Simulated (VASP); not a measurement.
# Al2Cu (I4/mcm) in VASP: notebook

Al2Cu is run at these levels: PBE; tasks: single point.

All numbers are computed with VASP 6.6.1; they aren't measurements. Logs are shortened: lines on timing, memory, paths and dates and some standing lists are left out, and cuts for length are marked.

## 1. The cell of the first run

The structure is tetragonal, space group I4/mcm (No. 140). Conventional cell: a = 5.747 Å, b = 5.747 Å, c = 4.620 Å, α = 90.00°, β = 90.00°, γ = 90.00°. Within 3.2 Å of Al (site symmetry m2m) lie 4 Cu at 2.45 Å and 11 Al at 2.57 to 3.06 Å. Cu (site symmetry 422) has 2 Cu at 2.31 Å and 8 Al at 2.45 Å within 3.1 Å.

## 2. Single point, PBE

Input file INCAR:

```
SYSTEM = Al2Cu
  PREC = Accurate
  ENCUT = 520
  EDIFF = 1E-6
  ISMEAR = 0
  SIGMA = 0.05
  LREAL = .FALSE.
  LASPH = .TRUE.
  NELM = 100
  ALGO = Fast
  ISIF = 2
  LWAVE = .FALSE.
  LCHARG = .FALSE.
  GGA = PE
  NBANDS = 26
```

Input file KPOINTS:

```
regular mesh
0
G
  10 10 10
  0 0 0
```

Input file POSCAR:

```
Al2Cu
1.0
    0.0000000000      0.0000000000      4.6198271928
   -2.8735381975      2.8735381975      2.3099135964
   -2.8735381975     -2.8735381975      2.3099135964
Al Cu
4 2
Direct
    0.1581000000      0.5000000000      0.1838000000
    0.3419000000      0.8162000000      0.5000000000
    0.8419000000      0.5000000000      0.8162000000
    0.6581000000      0.1838000000      0.5000000000
    0.2500000000      0.0000000000      0.0000000000
    0.7500000000      0.0000000000      0.0000000000
```

Potentials or basis: VASP PAW PBE potentials, release 64 (Al, Cu).

Run with:

```
cat potpaw_PBE.64/Al/POTCAR potpaw_PBE.64/Cu/POTCAR > POTCAR
mpirun -np 1 vasp_std > vasp.out
```

OUTCAR:

```text
SYSTEM = Al2Cu
   PREC = Accurate
   ENCUT = 520
   EDIFF = 1E-6
   ISMEAR = 0
   LREAL = .FALSE.
   LASPH = .TRUE.
   NELM = 100
   ISIF = 2
   GGA = PE

 ion  position               nearest neighbor table
   1  0.158  0.500  0.184-   6 2.45   5 2.45   6 2.45   5 2.45   3 2.57   3 2.75   3 2.75   2 2.94
                             4 2.94   4 2.94   2 2.94   2 3.06   4 3.06   4 3.06   2 3.06
   2  0.342  0.816  0.500-   5 2.45   6 2.45   5 2.45   6 2.45   4 2.57   4 2.75   4 2.75   1 2.94
                             3 2.94   3 2.94   1 2.94   3 3.06   1 3.06   1 3.06   3 3.06
   3  0.842  0.500  0.816-   6 2.45   5 2.45   6 2.45   5 2.45   1 2.57   1 2.75   1 2.75   4 2.94
                             2 2.94   2 2.94   4 2.94   2 3.06   2 3.06   4 3.06   4 3.06
   4  0.658  0.184  0.500-   5 2.45   6 2.45   6 2.45   5 2.45   2 2.57   2 2.75   2 2.75   3 2.94
                             1 2.94   1 2.94   3 2.94   3 3.06   1 3.06   3 3.06   1 3.06
   5  0.250  0.000  0.000-   6 2.31   6 2.31   1 2.45   2 2.45   4 2.45   3 2.45   2 2.45   1 2.45
                             4 2.45   3 2.45
   6  0.750  0.000  0.000-   5 2.31   5 2.31   2 2.45   1 2.45   3 2.45   4 2.45   2 2.45   3 2.45
                             1 2.45   4 2.45

  LATTYP: Found a body centered tetragonal cell.
 ALAT       =     5.7470763950
 C/A-ratio  =     0.8038569309

  Lattice vectors:

 A1 = (  -2.8735381975,   2.8735381975,  -2.3099135964)
 A2 = (   2.8735381975,  -2.8735381975,  -2.3099135964)
 A3 = (  -2.8735381975,  -2.8735381975,   2.3099135964)

Analysis of symmetry for initial positions (statically):
=====================================================================
 Subroutine PRICEL returns:
 Original cell was already a primitive cell.

 Routine SETGRP: Setting up the symmetry group for a
 body centered tetragonal supercell.

 Subroutine GETGRP returns: Found 16 space group operations
 (whereof  8 operations were pure point group operations)
 out of a pool of 16 trial point group operations.

The static configuration has the point symmetry C_4h.
 The point group associated with its full space group is D_4h.

Analysis of symmetry for dynamics (positions and initial velocities):
=====================================================================
 Subroutine PRICEL returns:
 Original cell was already a primitive cell.

 Routine SETGRP: Setting up the symmetry group for a
 body centered tetragonal supercell.

 Subroutine GETGRP returns: Found 16 space group operations
 (whereof  8 operations were pure point group operations)
 out of a pool of 16 trial point group operations.

The dynamic configuration has the point symmetry C_4h.
 The point group associated with its full space group is D_4h.

 Subroutine INISYM returns: Found 16 space group operations
 (whereof  8 operations are pure point group operations),
 and found     1 'primitive' translations

----------------------------------------------------------------------------------------

                                     Primitive cell

  volume of cell :      76.2939

  direct lattice vectors                    reciprocal lattice vectors
     0.000000000  0.000000000  4.619827193     0.174001515  0.000000000  0.216458313
    -2.873538197  2.873538197  2.309913596    -0.174001515  0.174001515  0.000000000
    -2.873538197 -2.873538197  2.309913596    -0.174001515 -0.174001515  0.000000000

  length of vectors
     4.619827193  4.674413799  4.674413799     0.277724195  0.246075302  0.246075302

  position of ions in fractional coordinates (direct lattice)
     0.158100000  0.500000000  0.183800000
     0.341900000  0.816200000  0.500000000
     0.841900000  0.500000000  0.816200000
     0.658100000  0.183800000  0.500000000
     0.250000000  0.000000000  0.000000000
     0.750000000  0.000000000  0.000000000

  ion indices of the primitive-cell ions
   primitive index   ion index
                 1           1
                 2           2
                 3           3
                 4           4
                 5           5
                 6           6

----------------------------------------------------------------------------------------

 KPOINTS: regular mesh

Automatic generation of k-mesh.
 Grid dimensions read from file:
 generate k-points for:   10   10   10

 Generating k-lattice:

  Cartesian coordinates                     Fractional coordinates (reciprocal lattice)
     0.017400152  0.000000000  0.021645831     0.100000000  0.000000000  0.000000000
    -0.017400152  0.017400152  0.000000000     0.000000000  0.100000000  0.000000000
    -0.017400152 -0.017400152  0.000000000     0.000000000  0.000000000  0.100000000

  Length of vectors
     0.027772419  0.024607530  0.024607530

  Shift w.r.t. Gamma in fractional coordinates (k-lattice)
     0.000000000  0.000000000  0.000000000

 Subroutine IBZKPT returns following result:
 ===========================================

 Found    102 irreducible k-points:

 Following reciprocal coordinates:
            Coordinates               Weight
  0.000000  0.000000  0.000000      1.000000
  0.100000 -0.000000 -0.000000      8.000000
  0.200000 -0.000000 -0.000000      8.000000
  0.300000 -0.000000 -0.000000      8.000000
  0.400000  0.000000  0.000000      8.000000
  0.500000 -0.000000 -0.000000      4.000000
[... 16 lines left out ...]
  0.000000  0.300000  0.000000      4.000000
 -0.400000  0.300000  0.000000      8.000000
 [... further k-points ...]
   k-points           NKPTS =    102   k-points in BZ     NKDIM =    102   number of bands    NBANDS=     26
   number of dos      NEDOS =    301   number of ions     NIONS =      6
   total plane-waves  NPLWV =  46656
   dimension x,y,z NGX =    36 NGY =   36 NGZ =   36
   dimension x,y,z NGXF=    72 NGYF=   72 NGZF=   72
   ions per type =               4   2
   NGX,Y,Z   is equivalent  to a cutoff of  12.95, 12.80, 12.80 a.u.
   NGXF,Y,Z  is equivalent  to a cutoff of  25.91, 25.61, 25.61 a.u.
 SYSTEM =  Al2Cu
   PREC   = accura    normal or accurate (medium, high low for compatibility)
   ISTART =      0    job   : 0-new  1-cont  2-samecut
   ICHARG =      2    charge: 1-file 2-atom 10-const
   ISPIN  =      1    spin polarized calculation?
   LNONCOLLINEAR =      F non collinear calculations
   LSORBIT =      F    spin-orbit coupling
   LASPH  =      T    aspherical Exc in radial PAW
   ENCUT  =  520.0 eV  38.22 Ry    6.18 a.u.   8.59  8.69  8.69*2*pi/ulx,y,z
   NELM   =    100;   NELMIN=  2; NELMDL= -5     # of ELM steps
   EDIFF  = 0.1E-05   stopping-criterion for ELM
   LREAL  =      F    real-space projection
   EDIFFG = 0.1E-04   stopping-criterion for IOM
   NSW    =      0    number of steps for IOM
   IBRION =     -1    ionic relax: 0-MD 1-quasi-New 2-CG
   NFREE  =      0    steps in history (QN), initial steepest desc. (CG)
   ISIF   =      2    stress and relaxation
   ISYM   =      2    0-nonsym 1-usesym 2-fastsym
   POTIM  = 0.5000    time-step for ionic-motion
   TEBEG  =    0.0;   TEEND  =   0.0 temperature during run
   PSTRESS=    0.0 pullay stress
   NELECT =      34.0000    total number of electrons
   NUPDOWN=      -1.0000    fix difference up-down
   EMIN   =  10.00;   EMAX   =-10.00  energy-range for DOS
   EFERMI =   0.00;   METHOD = LEGACY
   ISMEAR =     0;   SIGMA  =   0.05  broadening in eV -4-tet -1-fermi 0-gaus
   EFERMI_NEDOS =   21; number of points for ismear=-14 and -15
   IALGO  =     68    algorithm
   IMIX   =      4    mixing-type and parameters
     AMIX     =   0.40;   BMIX     =  1.00
     AMIX_MAG =   1.60;   BMIX_MAG =  1.00
  volume/ion in A,a.u.               =      12.72        85.81
  Fermi-wavevector in a.u.,A,eV,Ry     =   1.250464  2.363035 21.274894  1.563661
  Thomas-Fermi vector in A             =   2.384457
   LORBIT       =      0    0 simple, 1 ext, 2 COOP (PROOUT), +10 PAW based schemes
   GGA     = PE    functional components
   LHFCALC =     F    Hartree Fock is set to
   AEXX    =    0.0000 exact exchange contribution
   IVDW    =     0    specifies the selected vdW correction
   LEPSILON=     F    determine dielectric tensor
   LRPA    =     F    only Hartree local field effects (RPA)
 non-spin polarized calculation
 RMM-DIIS sequential band-by-band and
 Gauss-broadening in eV      SIGMA  =   0.05
  energy-cutoff  :      520.00
  volume of cell :       76.29
 maximum number of plane-waves:      2081
 NGX is ok and might be reduce to    36

 number of electron      33.9999971 magnetization

 Free energy of the ion-electron system (eV)
  ---------------------------------------------------
  ext. energy  EPLUGINS =         0.00000000
  ---------------------------------------------------
  free energy    TOTEN  =       -22.56296259 eV

  energy without entropy =      -22.56037409  energy(sigma->0) =      -22.56166834

 E-fermi :   9.8697     XC(G=0): -11.5421

 val. band max:        9.8623532390   @ k =  -0.3000   0.1000   0.0000
 cond. band min:       9.8734929783   @ k =   0.4000  -0.3000   0.2000
 fundamental gap:      0.0111397393
 Fermi energy:         9.8696826788

 k-point     1 :       0.0000    0.0000    0.0000
  band No.  band energies     occupation
      1      -2.0788      2.00000
      2       3.7541      2.00000
      3       3.8969      2.00000
      4       3.8969      2.00000
      5       3.9012      2.00000
      6       4.9836      2.00000
[... 18 lines left out ...]
     25      15.7572      0.00000
     26      16.3970      0.00000

 k-point     2 :       0.1000   -0.0000   -0.0000
  band No.  band energies     occupation
      1      -1.9622      2.00000
      2       3.7498      2.00000
      3       3.8794      2.00000
      4       3.8959      2.00000
      5       3.9360      2.00000
      6       4.9648      2.00000
[... 18 lines left out ...]
     25      15.8950      0.00000
     26      16.7385      0.00000

 k-point     3 :       0.2000   -0.0000   -0.0000
  band No.  band energies     occupation
      1      -1.6139      2.00000
      2       3.7146      2.00000
      3       3.7463      2.00000
      4       3.8938      2.00000
      5       4.0305      2.00000
      6       4.8959      2.00000
[... 18 lines left out ...]
     25      16.3366      0.00000
     26      16.9247      0.00000

 k-point     4 :       0.3000   -0.0000   -0.0000
  band No.  band energies     occupation
      1      -1.0391      2.00000
      2       3.0164      2.00000
      3       3.7493      2.00000
      4       3.8839      2.00000
      5       4.1573      2.00000
      6       4.7562      2.00000
[... 18 lines left out ...]
     25      17.0183      0.00000
     26      17.6360      0.00000

 k-point     5 :       0.4000    0.0000    0.0000
  band No.  band energies     occupation
      1      -0.2479      2.00000
      2       1.8778      2.00000
      3       3.7762      2.00000
      4       3.8589      2.00000
      5       4.2732      2.00000
      6       4.5899      2.00000
[... 18 lines left out ...]
     25      16.9194      0.00000
     26      17.1674      0.00000

 k-point     6 :       0.5000   -0.0000   -0.0000
  band No.  band energies     occupation
      1       0.7399      2.00000
      2       0.7399      2.00000
      3       3.8187      2.00000
      4       3.8187      2.00000
      5       4.3974      2.00000
      6       4.3974      2.00000
[... 427 lines left out ...]
 k-point    21 :      -0.2000    0.2000   -0.0000
  band No.  band energies     occupation
      1      -0.8965      2.00000
      2       2.4036      2.00000
      3       3.3658      2.00000
      4       4.0017      2.00000
      5       4.0925      2.00000
      6       4.6235      2.00000
[... 18 lines left out ...]
     25      16.6178      0.00000
     26      17.2484      0.00000

 k-point    22 :      -0.1000    0.2000    0.0000
  band No.  band energies     occupation
      1      -1.4191      2.00000
      2       2.6696      2.00000
      3       3.7526      2.00000
      4       3.9777      2.00000
      5       4.0437      2.00000
      6       4.7255      2.00000
[... 18 lines left out ...]
     25      14.8670      0.00000
     26      18.8604      0.00000

 k-point    23 :       0.0000    0.3000    0.0000
  band No.  band energies     occupation
      1      -1.2653      2.00000
      2       2.0930      2.00000
      3       3.7696      2.00000
      4       3.9791      2.00000
      5       4.1192      2.00000
      6       4.7027      2.00000
[... 18 lines left out ...]
     25      14.3566      0.00000
     26      18.9479      0.00000

 k-point    24 :      -0.4000    0.3000    0.0000
  band No.  band energies     occupation
      1       1.1600      2.00000
      2       1.5044      2.00000
      3       1.5430      2.00000
      4       3.7579      2.00000
      5       4.5889      2.00000
      6       4.5987      2.00000
[... 18 lines left out ...]
     25      16.8489      0.00000
     26      17.8297      0.00000

 [... further k-points ...]

------------------------ aborting loop because EDIFF is reached ----------------------------------------

  FORCE on cell =-STRESS in cart. coord.  units (eV):
  Direction    XX          YY          ZZ          XY          YZ          ZX
  --------------------------------------------------------------------------------------
  -------------------------------------------------------------------------------------
  Total       10.7639782     10.7639782     11.0373860      0.0000000      0.0000000     -0.0000000
  in kB      226.0443815    226.0443815    231.7859660      0.0000000      0.0000000     -0.0000000
  external PRESSURE =     227.9582430 kB  Pullay stress =       0.0000000 kB

 VOLUME and BASIS-vectors are now :
 -----------------------------------------------------------------------------
  energy-cutoff  :      520.00
  volume of cell :       76.29
      direct lattice vectors                 reciprocal lattice vectors
     0.000000000  0.000000000  4.619827193     0.174001515  0.000000000  0.216458313
    -2.873538197  2.873538197  2.309913596    -0.174001515  0.174001515  0.000000000
    -2.873538197 -2.873538197  2.309913596    -0.174001515 -0.174001515  0.000000000

 POSITION                                       TOTAL-FORCE (eV/Angst)
 -----------------------------------------------------------------------------------
     -1.96493      0.90861      2.30991        -0.064796     -0.064796     -0.000000
     -3.78215      0.90861      4.61983         0.064796     -0.064796      0.000000
     -3.78215     -0.90861      6.92974         0.064796      0.064796     -0.000000
     -1.96493     -0.90861      4.61983        -0.064796      0.064796      0.000000
      0.00000      0.00000      1.15496         0.000000      0.000000     -0.000000
      0.00000      0.00000      3.46487         0.000000      0.000000     -0.000000
 -----------------------------------------------------------------------------------
    total drift:                               -0.000000     -0.000000      0.000000

  FREE ENERGIE OF THE ION-ELECTRON SYSTEM (eV)
  ---------------------------------------------------
  free  energy   TOTEN  =       -22.5629625896 eV

  energy  without entropy=      -22.5603740885  energy(sigma->0) =      -22.56166834
```

Wall time 1.9 min (1 thread of Intel Xeon 6975P-C (Granite Rapids), shared host); peak memory 0.31 GiB.

Results:

| Property | Result |
| --- | --- |
| Free energy | -22.5630 eV |
| Pressure | 22.8 GPa |
| Largest force | 0.092 eV/Å |
| Band gap on the k mesh | zero (bands 17 and 18 overlap by 4.84 eV) |

Forces on the atoms (eV/Å):
```
Al  -0.065 -0.065  0.000
Al   0.065 -0.065  0.000
Al   0.065  0.065  0.000
Al  -0.065  0.065  0.000
Cu   0.000  0.000  0.000
Cu   0.000  0.000  0.000
```

Caveat: the cell stands under pressure.

## 3. Single point, PBE

This run uses another cell than the first one, of 14.96 Å³/atom.

Edit INCAR of step 2 so:

```diff
@@ -8,3 +8,3 @@
   LASPH = .TRUE.
-  NELM = 100
+  NELM = 60
   ALGO = Fast
```

KPOINTS is that of step 2.

Edit POSCAR of step 2 so:

```diff
@@ -2,5 +2,5 @@
 1.0
-    0.0000000000      0.0000000000      4.6198271928
-   -2.8735381975      2.8735381975      2.3099135964
-   -2.8735381975     -2.8735381975      2.3099135964
+    0.0000000000      0.0000000000      4.8770000000
+   -3.0335000000      3.0335000000      2.4385000000
+   -3.0335000000     -3.0335000000      2.4385000000
 Al Cu
```

Potentials or basis: VASP PAW PBE potentials, release 64 (Al, Cu).

Run with:

```
cat potpaw_PBE.64/Al/POTCAR potpaw_PBE.64/Cu/POTCAR > POTCAR
mpirun -np 1 vasp_std > vasp.out
```

Wall time 2.5 min (1 thread of Intel Xeon 6975P-C (Granite Rapids), shared host); peak memory 0.36 GiB.

Results (log left out):

```yaml
Free_energy: -23.3848 eV
Pressure: -0.2 GPa
Largest_force: 0.035 eV/Å
Band_gap_on_the_k_mesh: zero (bands 17 and 18 overlap by 4.34 eV)
```

Forces on the atoms (eV/Å):
```
Al   0.025  0.025  0.000
Al  -0.025  0.025  0.000
Al  -0.025 -0.025  0.000
Al   0.025 -0.025  0.000
Cu   0.000  0.000  0.000
Cu   0.000  0.000  0.000
```

Stress tensor (GPa, compression positive):
```
-0.40  0.00  0.00
 0.00 -0.40  0.00
 0.00  0.00  0.15
```

Levels at points of the mesh, in eV from the Fermi level:
| k point | band 15 | band 16 | band 17 | band 18 | band 19 | band 20 |
| --- | --- | --- | --- | --- | --- | --- |
| (0.00, 0.00, 0.00) | -1.28 | -1.14 | -1.14 | -0.81 | -0.37 | 0.06 |
| (0.50, 0.00, 0.00) | -2.56 | -2.56 | 0.24 | 0.24 | 4.03 | 4.03 |
| (0.00, 0.50, 0.00) | -1.40 | -1.27 | -0.99 | -0.64 | 0.77 | 1.25 |
| (0.00, 0.50, 0.50) | -3.17 | -1.79 | 2.56 | 2.99 | 2.99 | 3.34 |
